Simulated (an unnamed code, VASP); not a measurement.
## One calculation of Sr3CuH2, two programs

```
CELL_PARAMETERS angstrom
5.41043 0.00000 0.00000
-2.70521 4.68557 0.00000
0.00000 0.00000 6.99962
ATOMIC_POSITIONS crystal
Sr 0.33333 0.66667 0.50000
Sr 0.66667 0.33333 0.00000
Sr 0.66667 0.33333 0.50000
Cu 0.33333 0.66667 0.00000
H 0.00000 0.00000 0.34244
H 0.00000 0.00000 0.65756
```

Change from the starting cell: species swapped into the Eu2Ge3Au type (P-6m2, No. 187).

Alike in both runs: task relaxation of cell and atoms; functional PBE; k mesh 6 × 6 × 4; occupations gaussian, width 0.1 eV; no spin polarisation.

```csv
,VASP,unnamed code
version,VASP 6.6.1,unnamed code
potentials or method,"VASP PAW PBE potentials, release 64 (Sr_sv, Cu, H)","scalar-relativistic, plane waves, PAW"
plane-wave cutoff (eV),600,420
valence electrons in the cell,43,51
```

The unnamed code gave:

* gap on the k mesh at the Fermi level, each at its own relaxed structure (eV): none
* relaxed volume (Å³/atom): 30.05
* relaxed length of the cell vector where the two differ most in proportion (Å): 5.432

Question: What did VASP give for the same quantities?

Answer: gap on the k mesh at the Fermi level, each at its own relaxed structure (eV): none; relaxed volume (Å³/atom): 30.37; relaxed length of the cell vector where the two differ most in proportion (Å): 5.452.

A gap of «none» marks a metal or a gap that the smearing closes. VASP's potentials hold 43 valence electrons a cell and the unnamed code's 51, so a difference there can come from the potentials and not from the codes.

Cost of the runs:

- unnamed code: 28 s of wall time on 1 thread of an Arm Neoverse V2, started by `dft run input.yaml --threads 1 --pin off --max-ram 2560MiB --backend cpu --events-out ev --progress --plain --runs-dir out`.

Each run was timed once on a shared host, so it is rough. The unnamed code's time covers its whole relaxation, of 3 steps. The unnamed code was a development build.
